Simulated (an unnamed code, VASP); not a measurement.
**Two plane-wave programs on H3Rh**

Contents of INCAR:

```
SYSTEM = H3Rh
PREC = Accurate
ENCUT = 500
EDIFF = 1E-6
ISMEAR = 0
SIGMA = 0.1
LREAL = .False.
LASPH = .True.
NELM = 120
ALGO = Normal
ISIF = 2
LWAVE = .False.
LCHARG = .False.
GGA = PE
NBANDS = 17
GGA_COMPAT = .False.
```

KPOINTS

```
regular mesh
0
Gamma
  4 4 6
  0 0 0
```

Contents of POSCAR:

```
H3Rh
1.0
    3.7786835700      0.0000000000      0.0000000000
    0.0000000000      3.7786835700      0.0000000000
    0.0000000000      0.0000000000      2.6555962700
H Rh
3 1
Direct
    0.5000000000      0.5000000000      0.0000000000
    0.5000000000      0.0000000000      0.5000000000
    0.0000000000      0.5000000000      0.5000000000
    0.0000000000      0.0000000000      0.0000000000
```

Input for the unnamed code:

```yaml
crystal:
  lattice:
    - [3.77868357, 0.0, 0.0]
    - [0.0, 3.77868357, 0.0]
    - [0.0, 0.0, 2.65559627]
  atoms:
    - { symbol: H, position: [0.5, 0.5, 0.0] }
    - { symbol: H, position: [0.5, 0.0, 0.5] }
    - { symbol: H, position: [0.0, 0.5, 0.5] }
    - { symbol: Rh, position: [0.0, 0.0, 0.0] }
basis:
  ecutwfc: 420
kpoints:
  mp_grid: { grid: [4, 4, 6] }
hamiltonian:
  xc: pbe
scf:
  occupations: { method: gaussian, width: 0.1 }
  lower_state_search: "off"
output:
  forces: true
  stress: true
  eigenvalues: true
```

Change from the starting cell: species swapped into the Fe3Co type (P4/mmm, No. 123).

Alike in both runs: task single point; functional PBE; k mesh 4 × 4 × 6; occupations gaussian, width 0.1 eV; no spin polarisation.

```csv
,VASP,unnamed code
version,VASP 6.6.1,unnamed code
potentials or method,"VASP PAW PBE potentials, release 64 (H, Rh_pv)","scalar-relativistic, plane waves, PAW"
plane-wave cutoff (eV),500,420
valence electrons in the cell,18,20
```

|  | VASP | unnamed code | unnamed code less VASP |
| --- | --- | --- | --- |
| gap on the k mesh at the Fermi level (eV) | none | none | - |
| pressure (GPa) | -26.3 | -26.2 | +0.11 |
| traceless stress, the component that is largest in VASP (GPa) | 20.74 | 20.75 | +0.013 |

A gap of «none» marks a metal or a gap that the smearing closes. VASP's potentials hold 18 valence electrons a cell and the unnamed code's 20, so a difference there can come from the potentials and not from the codes.

The k mesh is coarse, so the values compare programs but aren't converged.

Run times:

|  | unnamed code | VASP |
| --- | --- | --- |
| wall time | 0.94 s | not given |
| run on | 1 thread | 1 core |
| processor | Arm Neoverse V1 | Intel Xeon 8259CL |
| launch command | `dft run input.yaml --threads 1 --pin off --max-ram 2048MiB --backend cpu --events-out ev --progress --plain --runs-dir out` | `mpirun -np 1 vasp_std > vasp.out` |

Each run was timed once on a host shared with other jobs, which can slow it. A run may also have computed things that aren't shown. The unnamed code was a development build.
